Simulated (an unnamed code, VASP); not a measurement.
SrB2 in VASP and in the unnamed code

```
Sr B
1.0
     0.00000    3.43406    3.43406
     3.43406    0.00000    3.43406
     3.43406    3.43406    0.00000
Sr B
2 4
Direct
  0.25000 0.25000 0.25000
  0.00000 0.00000 0.00000
  0.62500 0.62500 0.62500
  0.12500 0.62500 0.62500
  0.62500 0.12500 0.62500
  0.62500 0.62500 0.12500
```

Change from the starting cell: species swapped into the TmFe2 type (Fd-3m, No. 227).

Alike in both runs: functional PBE; k mesh 4 × 4 × 4; occupations gaussian, width 0.1 eV; no spin polarisation.

The unnamed code relaxed the structure, and its values are those at the end. VASP's run is a single point on that final structure, the one shown.

```csv
,VASP,unnamed code
version,VASP 6.6.1,unnamed code
potentials or method,"VASP PAW PBE potentials, release 64 (Sr_sv, B)","scalar-relativistic, plane waves, PAW"
plane-wave cutoff (eV),500,420
valence electrons in the cell,32,32
```

VASP gave:

| Property | Result |
| --- | --- |
| gap on the k mesh at the Fermi level (eV) | none |
| pressure (GPa) | 0.3 |

Problem. Which values does the unnamed code return?

Solution. gap on the k mesh at the Fermi level (eV): none; pressure (GPa): -0.2.

A gap of «none» marks a metal or a gap that the smearing closes.

The k mesh is coarse, so the values compare programs but aren't converged.

Time and hardware:

|  | VASP | unnamed code |
| --- | --- | --- |
| wall time | not given | 3.4 s |
| run on | 1 core | 1 thread |
| processor | Intel Xeon 8259CL | Intel Xeon Platinum 8488C (Sapphire Rapids) |
| launch command | `mpirun -np 1 vasp_std > vasp.out` | `dft run input.yaml --threads 1 --pin off --max-ram 2560MiB --backend cpu --events-out ev --progress --plain --runs-dir out` |

Each run was timed once on a shared host, so it is rough. The unnamed code's time covers its whole relaxation, of 4 steps. The unnamed code was a development build.
